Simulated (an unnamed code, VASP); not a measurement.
# MnO2: VASP beside the unnamed code

INCAR

```
SYSTEM = MnO2
PREC = Accurate
ENCUT = 520
EDIFF = 1E-6
ISMEAR = -1
SIGMA = 0.05
LREAL = .False.
LASPH = .True.
NELM = 150
ALGO = Normal
ISIF = 2
LWAVE = .False.
LCHARG = .False.
ISPIN = 2
MAGMOM = 4 -2 0 0 0 0
LORBIT = 11
LMAXMIX = 4
GGA = PE
NBANDS = 38
```

The input KPOINTS:

```
Automatic mesh
0
Gamma
  6 6 9
  0 0 0
```

Contents of POSCAR:

```
MnO2
1.0
    4.4004184607      0.0000000000      0.0000000000
    0.0000000000      4.4004184607      0.0000000000
    0.0000000000      0.0000000000      2.8670779400
Mn O
2 4
Direct
    0.5000000000      0.5000000000      0.5000000000
    0.0000000000      0.0000000000      0.0000000000
    0.8049161500      0.1950838500      0.5000000000
    0.6950838500      0.6950838500      0.0000000000
    0.1950838500      0.8049161500      0.5000000000
    0.3049161500      0.3049161500      0.0000000000
```

File input.yaml:

```yaml
crystal:
  lattice:
    - [4.4004184607, 0.0, 0.0]
    - [0.0, 4.4004184607, 0.0]
    - [0.0, 0.0, 2.86707794]
  atoms:
    - { symbol: Mn, position: [0.5, 0.5, 0.5], spin: 4.0 }
    - { symbol: Mn, position: [0.0, 0.0, 0.0], spin: -2.0 }
    - { symbol: O, position: [0.80491615, 0.19508385, 0.5] }
    - { symbol: O, position: [0.69508385, 0.69508385, 0.0] }
    - { symbol: O, position: [0.19508385, 0.80491615, 0.5] }
    - { symbol: O, position: [0.30491615, 0.30491615, 0.0] }
hamiltonian:
  xc: pbe
  pseudopotentials: { kind: paw }
magnetization:
  spin_polarized: true
kpoints:
  mp_grid: { grid: [6, 6, 9] }
scf:
  occupations: { method: fermi_dirac, width: 0.05 }
output:
  forces: true
  stress: true
  eigenvalues: true
```

Alike in both runs: task single point; functional PBE; k mesh 6 × 6 × 9; occupations fermi-dirac, width 0.05 eV; collinear spin.

|  | VASP | unnamed code |
| --- | --- | --- |
| version | VASP 6.6.1 | unnamed code |
| potentials or method | VASP PAW PBE potentials, release 64 (Mn_pv, O) | unnamed-code PAW |
| plane-wave cutoff (eV) | 520 | 420 |
| valence electrons in the cell | 50 | 54 |

The unnamed code gave:

* gap on the k mesh at the Fermi level (eV): none
* pressure (GPa): 3.0
* traceless stress, the component that is largest in VASP (GPa): -0.20
* rms of the force components (eV/Å): 0.057
* net moment per atom (μB): 0.00
* size of the moment on the site where the two differ most (μB): 2.21

Task: Estimate VASP's values.

Result: gap on the k mesh at the Fermi level (eV): none; pressure (GPa): 4.0; traceless stress, the component that is largest in VASP (GPa): -0.01; rms of the force components (eV/Å): 0.073; net moment per atom (μB): 0.00; size of the moment on the site where the two differ most (μB): 2.50.

Site moments also hang on the region over which each program counts them. Atom by atom the forces differ by 0.016 eV/Å (rms over components). A gap of «none» marks a metal or a gap that the smearing closes. VASP's potentials hold 50 valence electrons a cell and the unnamed code's 54, so a difference there can come from the potentials and not from the codes.

Run times:

|  | VASP | unnamed code |
| --- | --- | --- |
| wall time | not given | 13 s |
| run on | 1 core | 2 threads |
| processor | Intel Xeon 8259CL | Arm Neoverse V2 |
| launch command | `mpirun -np 1 vasp_std > vasp.out` | `dft run input.yaml --threads 2 --pin off --max-ram 5632MiB --backend cpu --events-out ev --progress --plain --runs-dir out` |

Each run was timed once on a shared host, so it is rough. A time includes anything else that the run computed. The unnamed code was a development build. These times show the scale of the cost.
